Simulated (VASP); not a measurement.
# CsI in VASP: notebook

Runs on CsI. Level: PBE+D3(BJ). Tasks: single point.

Program: VASP 6.6.1. These are calculated values, not measurements. Logs are shortened: lines on timing, memory, paths and dates and some standing lists are left out, and cuts for length are marked.

## Step 1: The cell of the first run

The cell holds a slab with vacuum, 2 atoms: a = 4.567 Å, b = 4.567 Å, c = 5.567 Å, α = 90.00°, β = 90.00°, γ = 90.00°.

## Step 2: Single point, PBE+D3(BJ)

INCAR

```
PREC = Accurate
ENCUT = 400
EDIFF = 1E-6
ISMEAR = -1
SIGMA = 0.15
LREAL = False
LASPH = True
NELM = 120
ALGO = Normal
ISIF = 2
LWAVE = False
LCHARG = False
GGA = PE
IVDW = 12
NBANDS = 15
GGA_COMPAT = False
NELMDL = -8
```

KPOINTS

```
regular mesh
0
Gamma
  3 3 3
```

POSCAR

```
CsI
1.0
    4.5667000000      0.0000000000      0.0000000000
    0.0000000000      4.5667000000      0.0000000000
    0.0000000000      0.0000000000      5.5667000000
Cs I
1 1
Direct
    0.0000000000      0.0000000000      0.0000000000
    0.5000000000      0.5000000000      0.4101801786
```

Potentials or basis: VASP PAW PBE potentials, release 64 (Cs_sv, I).

Run with:

```bash
cat potpaw_PBE.64/Cs_sv/POTCAR potpaw_PBE.64/I/POTCAR > POTCAR
mpirun -np 1 vasp_std > vasp.out
```

OUTCAR:

```text
PREC = Accurate
   ENCUT = 400
   EDIFF = 1E-6
   ISMEAR = -1
   LREAL = False
   LASPH = True
   NELM = 120
   ISIF = 2
   GGA = PE
   IVDW = 12
   NELMDL = -8
 IVDW          = 12

 ion  position               nearest neighbor table
   1  0.000  0.000  0.000-
   2  0.500  0.500  0.410-

  LATTYP: Found a simple tetragonal cell.
 ALAT       =     4.5667000000
 C/A-ratio  =     1.2189765038

  Lattice vectors:

 A1 = (   4.5667000000,   0.0000000000,   0.0000000000)
 A2 = (   0.0000000000,   4.5667000000,   0.0000000000)
 A3 = (   0.0000000000,   0.0000000000,   5.5667000000)

Analysis of symmetry for initial positions (statically):
=====================================================================
 Subroutine PRICEL returns:
 Original cell was already a primitive cell.

 Routine SETGRP: Setting up the symmetry group for a
 simple tetragonal supercell.

 Subroutine GETGRP returns: Found  8 space group operations
 (whereof  8 operations were pure point group operations)
 out of a pool of 16 trial point group operations.

The static configuration has the point symmetry C_4v.

Analysis of symmetry for dynamics (positions and initial velocities):
=====================================================================
 Subroutine PRICEL returns:
 Original cell was already a primitive cell.

 Routine SETGRP: Setting up the symmetry group for a
 simple tetragonal supercell.

 Subroutine GETGRP returns: Found  8 space group operations
 (whereof  8 operations were pure point group operations)
 out of a pool of 16 trial point group operations.

The dynamic configuration has the point symmetry C_4v.

 Subroutine INISYM returns: Found  8 space group operations
 (whereof  8 operations are pure point group operations),
 and found     1 'primitive' translations

----------------------------------------------------------------------------------------

                                     Primitive cell

  volume of cell :     116.0921

  direct lattice vectors                    reciprocal lattice vectors
     4.566700000  0.000000000  0.000000000     0.218976504  0.000000000  0.000000000
     0.000000000  4.566700000  0.000000000     0.000000000  0.218976504  0.000000000
     0.000000000  0.000000000  5.566700000     0.000000000  0.000000000  0.179639643

  length of vectors
     4.566700000  4.566700000  5.566700000     0.218976504  0.218976504  0.179639643

  position of ions in fractional coordinates (direct lattice)
     0.000000000  0.000000000  0.000000000
     0.500000000  0.500000000  0.410180179

  ion indices of the primitive-cell ions
   primitive index   ion index
                 1           1
                 2           2

----------------------------------------------------------------------------------------

 KPOINTS: regular mesh

Automatic generation of k-mesh.
 Grid dimensions read from file:
 generate k-points for:    3    3    3

 Generating k-lattice:

  Cartesian coordinates                     Fractional coordinates (reciprocal lattice)
     0.072992168  0.000000000  0.000000000     0.333333333  0.000000000  0.000000000
     0.000000000  0.072992168  0.000000000     0.000000000  0.333333333  0.000000000
     0.000000000  0.000000000  0.059879881     0.000000000  0.000000000  0.333333333

  Length of vectors
     0.072992168  0.072992168  0.059879881

  Shift w.r.t. Gamma in fractional coordinates (k-lattice)
     0.000000000  0.000000000  0.000000000

 Subroutine IBZKPT returns following result:
 ===========================================

 Found      6 irreducible k-points:

 Following reciprocal coordinates:
            Coordinates               Weight
  0.000000  0.000000  0.000000      1.000000
  0.333333  0.000000  0.000000      4.000000
  0.333333  0.333333  0.000000      4.000000
  0.000000  0.000000  0.333333      2.000000
  0.333333  0.000000  0.333333      8.000000
  0.333333  0.333333  0.333333      8.000000
   k-points           NKPTS =      6   k-points in BZ     NKDIM =      6   number of bands    NBANDS=     15
   number of dos      NEDOS =    301   number of ions     NIONS =      2
   total plane-waves  NPLWV =  32400
   dimension x,y,z NGX =    30 NGY =   30 NGZ =   36
   dimension x,y,z NGXF=    60 NGYF=   60 NGZF=   72
   ions per type =               1   1
   NGX,Y,Z   is equivalent  to a cutoff of  10.92, 10.92, 10.75 a.u.
   NGXF,Y,Z  is equivalent  to a cutoff of  21.84, 21.84, 21.50 a.u.
 SYSTEM =  unknown system
   PREC   = accura    normal or accurate (medium, high low for compatibility)
   ISTART =      0    job   : 0-new  1-cont  2-samecut
   ICHARG =      2    charge: 1-file 2-atom 10-const
   ISPIN  =      1    spin polarized calculation?
   LNONCOLLINEAR =      F non collinear calculations
   LSORBIT =      F    spin-orbit coupling
   LASPH  =      T    aspherical Exc in radial PAW
   ENCUT  =  400.0 eV  29.40 Ry    5.42 a.u.   7.45  7.45  9.08*2*pi/ulx,y,z
   NELM   =    120;   NELMIN=  2; NELMDL= -8     # of ELM steps
   EDIFF  = 0.1E-05   stopping-criterion for ELM
   LREAL  =      F    real-space projection
   EDIFFG = 0.1E-04   stopping-criterion for IOM
   NSW    =      0    number of steps for IOM
   IBRION =     -1    ionic relax: 0-MD 1-quasi-New 2-CG
   NFREE  =      0    steps in history (QN), initial steepest desc. (CG)
   ISIF   =      2    stress and relaxation
   ISYM   =      2    0-nonsym 1-usesym 2-fastsym
   POTIM  = 0.5000    time-step for ionic-motion
   TEBEG  =    0.0;   TEEND  =   0.0 temperature during run
   PSTRESS=    0.0 pullay stress
   NELECT =      16.0000    total number of electrons
   NUPDOWN=      -1.0000    fix difference up-down
   EMIN   =  10.00;   EMAX   =-10.00  energy-range for DOS
   EFERMI =   0.00;   METHOD = LEGACY
   ISMEAR =    -1;   SIGMA  =   0.15  broadening in eV -4-tet -1-fermi 0-gaus
   EFERMI_NEDOS =   21; number of points for ismear=-14 and -15
   IALGO  =     38    algorithm
   IMIX   =      4    mixing-type and parameters
     AMIX     =   0.40;   BMIX     =  1.00
     AMIX_MAG =   1.60;   BMIX_MAG =  1.00
  volume/ion in A,a.u.               =      58.05       391.71
  Fermi-wavevector in a.u.,A,eV,Ry     =   0.845630  1.598010  9.729400  0.715091
  Thomas-Fermi vector in A             =   1.960849
   LORBIT       =      0    0 simple, 1 ext, 2 COOP (PROOUT), +10 PAW based schemes
   GGA     = PE    functional components
   LHFCALC =     F    Hartree Fock is set to
   AEXX    =    0.0000 exact exchange contribution
   IVDW    =    12    specifies the selected vdW correction
   LEPSILON=     F    determine dielectric tensor
   LRPA    =     F    only Hartree local field effects (RPA)
 non-spin polarized calculation
  energy-cutoff  :      400.00
  volume of cell :      116.09
 maximum number of plane-waves:      2121
 NGX is ok and might be reduce to    30
   NGX = 15   NGY = 15   NGZ = 19

 number of electron      16.0000008 magnetization

 Free energy of the ion-electron system (eV)
  ---------------------------------------------------
  ext. energy  EPLUGINS =         0.00000000
  ---------------------------------------------------
  free energy    TOTEN  =        -5.23821486 eV

  energy without entropy =       -5.23815642  energy(sigma->0) =       -5.23818564

 E-fermi :   1.6863     XC(G=0):  -6.9184

 val. band max:        0.0249061836   @ k =   0.3333   0.0000   0.3333
 cond. band min:       2.9355638873   @ k =   0.0000   0.0000   0.0000
 fundamental gap:      2.9106577037
 Fermi energy:         1.6862762074

 k-point     1 :       0.0000    0.0000    0.0000
  band No.  band energies     occupation
      1     -20.9848      2.00000
      2     -10.5737      2.00000
      3      -7.7100      2.00000
      4      -7.6643      2.00000
      5      -7.6643      2.00000
      6      -0.6800      2.00000
      7      -0.0113      1.99998
      8      -0.0113      1.99998
      9       2.9356      0.00048
     10       4.2166      0.00000
     11       4.4391      0.00000
     12       7.0114      0.00000
     13       7.0114      0.00000
     14       7.6894      0.00000
     15       8.7300      0.00000

 k-point     2 :       0.3333    0.0000    0.0000
  band No.  band energies     occupation
      1     -20.9682      2.00000
      2     -10.5345      2.00000
      3      -7.8642      2.00000
      4      -7.6889      2.00000
      5      -7.6326      2.00000
      6      -1.0560      2.00000
      7      -0.6460      2.00000
      8       0.0042      1.99997
      9       4.1859      0.00000
     10       4.9775      0.00000
     11       5.5843      0.00000
     12       6.6242      0.00000
     13       6.8984      0.00000
     14       7.3225      0.00000
     15       7.4302      0.00000

 k-point     3 :       0.3333    0.3333    0.0000
  band No.  band energies     occupation
      1     -20.9524      2.00000
      2     -10.4474      2.00000
      3      -7.9077      2.00000
      4      -7.8682      2.00000
      5      -7.6606      2.00000
      6      -0.8676      2.00000
      7      -0.7209      2.00000
      8      -0.5422      2.00000
      9       4.2518      0.00000
     10       5.0158      0.00000
     11       5.4975      0.00000
     12       6.1811      0.00000
     13       6.6880      0.00000
     14       6.7754      0.00000
     15       8.7459      0.00000

 k-point     4 :       0.0000    0.0000    0.3333
  band No.  band energies     occupation
      1     -20.9834      2.00000
      2     -10.5934      2.00000
      3      -7.6792      2.00000
      4      -7.6585      2.00000
      5      -7.6585      2.00000
      6      -1.1679      2.00000
      7      -0.0598      1.99998
      8      -0.0598      1.99998
      9       4.2629      0.00000
     10       4.4465      0.00000
     11       5.2010      0.00000
     12       7.3428      0.00000
     13       7.3428      0.00000
     14       7.4151      0.00000
     15       7.7077      0.00000

 k-point     5 :       0.3333    0.0000    0.3333
  band No.  band energies     occupation
      1     -20.9670      2.00000
      2     -10.5171      2.00000
      3      -7.9085      2.00000
      4      -7.7160      2.00000
      5      -7.6289      2.00000
      6      -0.9393      2.00000
      7      -0.7686      2.00000
      8       0.0249      1.99997
      9       4.1602      0.00000
     10       5.0596      0.00000
     11       6.1060      0.00000
     12       6.3429      0.00000
     13       6.6248      0.00000
     14       6.9723      0.00000
     15       8.2893      0.00000

 k-point     6 :       0.3333    0.3333    0.3333
  band No.  band energies     occupation
      1     -20.9513      2.00000
      2     -10.4303      2.00000
      3      -7.8968      2.00000
      4      -7.8854      2.00000
      5      -7.6988      2.00000
      6      -0.8729      2.00000
      7      -0.8285      2.00000
      8      -0.7393      2.00000
      9       5.0286      0.00000
     10       5.7699      0.00000
     11       5.7742      0.00000
     12       5.9756      0.00000
     13       6.8512      0.00000
     14       6.8864      0.00000
     15       8.3760      0.00000

------------------------ aborting loop because EDIFF is reached ----------------------------------------

 Edisp (eV)   -0.39466

 E8    (eV) :    -0.2072

  FORCE on cell =-STRESS in cart. coord.  units (eV):
  Direction    XX          YY          ZZ          XY          YZ          ZX
  --------------------------------------------------------------------------------------
  -------------------------------------------------------------------------------------
  Total      -0.04299    -0.04299    -2.08634     0.00000    -0.00000    -0.00000
  in kB      -0.59332    -0.59332   -28.79340     0.00000    -0.00000    -0.00000
  external pressure =       -9.99 kB  Pullay stress =        0.00 kB

 VOLUME and BASIS-vectors are now :
 -----------------------------------------------------------------------------
  energy-cutoff  :      400.00
  volume of cell :      116.09
      direct lattice vectors                 reciprocal lattice vectors
     4.566700000  0.000000000  0.000000000     0.218976504  0.000000000  0.000000000
     0.000000000  4.566700000  0.000000000     0.000000000  0.218976504  0.000000000
     0.000000000  0.000000000  5.566700000     0.000000000  0.000000000  0.179639643

 POSITION                                       TOTAL-FORCE (eV/Angst)
 -----------------------------------------------------------------------------------
      0.00000      0.00000      0.00000         0.000000      0.000000     -0.014768
      2.28335      2.28335      2.28335        -0.000000     -0.000000      0.014768
 -----------------------------------------------------------------------------------
    total drift:                                0.000000      0.000000      0.000383

  FREE ENERGIE OF THE ION-ELECTRON SYSTEM (eV)
  ---------------------------------------------------
  free  energy   TOTEN  =        -5.6328769713 eV

  energy  without entropy=       -5.6328185360  energy(sigma->0) =       -5.63284775
```

Wall time 19 s (1 thread of Intel Xeon 8259CL, shared host); peak memory 0.18 GiB.

What came out:

* Free energy: -5.6329 eV
* Largest force: 0.015 eV/Å
* Band gap on the k mesh: 2.91 eV, indirect (least direct gap 2.95 eV)
* Dispersion energy per atom: -0.197 eV

Forces on the atoms (eV/Å):
```
Cs   0.000  0.000 -0.015
I    0.000  0.000  0.015
```

Caveat: the k points lie up to 0.46 Å⁻¹ apart; spin-orbit coupling is left out, which moves the levels of the heavy elements.

[end of part 1 of 2]
